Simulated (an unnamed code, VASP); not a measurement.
**Two plane-wave programs on SiB2**

```
Si B
1.0
     2.08576   -4.44849    0.00000
     2.08576    4.44849    0.00000
     0.00000    0.00000    2.96454
Si B
2 4
Cartesian
  1.0429 2.2242 0.0000
  1.0429 -2.2242 0.0000
  0.8834 0.9774 1.4823
  3.2881 -0.9774 1.4823
  0.8834 -0.9774 1.4823
  3.2881 0.9774 1.4823
```

Alike in both runs: task relaxation of cell and atoms; functional PBE; k mesh 4 × 4 × 6; occupations gaussian, width 0.1 eV; no spin polarisation.

|  | VASP | unnamed code |
| --- | --- | --- |
| version | VASP 6.6.1 | unnamed code |
| potentials or method | VASP PAW PBE potentials, release 64 (Si, B), cutoff 600 eV | scalar-relativistic, plane waves, PAW |
| valence electrons in the cell | 20 | 20 |

```tsv
	VASP	unnamed code	unnamed code less VASP
gap on the k mesh at the Fermi level, each at its own relaxed structure (eV)	none	none	-
relaxed volume (Å³/atom)	11.74	11.95	+0.208
relaxed length of the cell vector where the two differ most in proportion (Å)	2.823	3.008	+0.1850
```

A gap of «none» marks a metal or a gap that the smearing closes. One of these differences is far larger than is usual between the two programs; its cause wasn't traced.

The k mesh is coarse, so the values compare programs but aren't converged. Noted on VASP's run: the volume moved by over 15 %.

Run times:

|  | VASP | unnamed code |
| --- | --- | --- |
| wall time | not given | 22 s |
| run on | 1 core | 1 thread |
| processor | Intel Xeon 6975P-C (Granite Rapids) | Arm Neoverse V1 |
| launch command | `mpirun -np 1 vasp_std > vasp.out` | `dft run input.yaml --threads 1 --pin off --max-ram 2560MiB --backend cpu --events-out ev --progress --plain --runs-dir out` |

Each run was timed once on a host shared with other jobs, which can slow it. The unnamed code's time covers its whole relaxation, of 10 steps. The unnamed code was a development build.
